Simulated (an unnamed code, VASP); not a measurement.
## Yb: VASP beside the unnamed code

```
Yb
1.0
     0.00000    4.55855    4.55855
     4.55855    0.00000    4.55855
     4.55855    4.55855    0.00000
Yb
2
Direct
  0.12500 0.12500 0.12500
  0.87500 0.87500 0.87500
```

Alike in both runs: task single point; functional BLYP; k mesh 7 × 7 × 7; occupations fermi-dirac, width 0.1 eV; no spin polarisation.

|  | VASP | unnamed code |
| --- | --- | --- |
| version | VASP 6.6.1 | unnamed code |
| potentials or method | VASP PAW PBE potentials, release 64 (Yb) | plane waves (420 eV) with PAW, scalar-relativistic |
| plane-wave cutoff (eV) | 520 | 420 |
| valence electrons in the cell | 48 | 48 |

```tsv
	VASP	unnamed code	unnamed code less VASP
pressure (GPa)	0.0	0.1	+0.11
```

VASP's potentials were made for PBE, not for BLYP.

Spin-orbit coupling is off throughout.
